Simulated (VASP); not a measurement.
The system is BaTiO3.

```
Ba Ti O
1.0
     2.82767   -4.89766    0.00000
     5.65534    0.00000    0.00000
     2.82767   -1.63255    4.63546
Ba Ti O
2 2 6
Cartesian
  10.8219 -6.0849 4.5142
  6.3212 -3.3977 1.6175
  8.6164 -5.4670 3.6268
  2.7140 -1.6689 1.6036
  5.6050 -2.0669 4.3690
  2.8624 -3.1692 1.6723
  4.0835 -3.1010 0.0907
  4.2978 -5.1345 2.6004
  7.1689 -2.5577 0.2453
  6.8900 -4.9010 2.5414
```

Base run:

* Program: VASP 6.6.1
* Functional: LDA
* Potentials or basis: VASP PAW LDA potentials, release 64 (Ba_sv, Ti_sv, O)
* Cutoff: 600 eV
* k mesh: 6 × 6 × 6
* Occupations: fermi-dirac, width 0.05 eV
* Spin: no spin polarisation
* Hubbard terms: Ti d U = 5.0 eV

Its results: band gap on the k mesh 0.68 eV (least direct gap 0.80 eV); pressure 71.4 GPa; largest force 25.495 eV/Å.

The run is repeated on the same cell with these changes: hubbard terms from Ti d U = 5.0 eV to Ti d U = 3.0 eV. What comes out?

Band gap on the k mesh 0.57 eV (least direct gap 0.64 eV); pressure 69.4 GPa; largest force 25.377 eV/Å.

Caveats: atoms lie so close that the PAW spheres overlap strongly, which falsifies energies and pressures; spin-orbit coupling is left out, which moves the levels of the heavy elements; forces of over 1 eV/Å act on the atoms, so gaps and moduli don't describe the material at rest; the stress differs along the axes, from 65 to 78 GPa (at least some runs); the stress differs along the axes, from 64 to 76 GPa (at least some runs).

A k mesh can miss the band edges.

Of two timed runs behind this (LDA+U single point; inputs of 10 atoms), the shorter took 5.7 min of wall time and the longer 9.1 min, on 4 MPI ranks of Intel Xeon 6975P-C (Granite Rapids) or virtual AMD Turin. Launch command: `mpirun -np 4 vasp_std > vasp.out`. The hosts were shared with other jobs, which can slow a run.
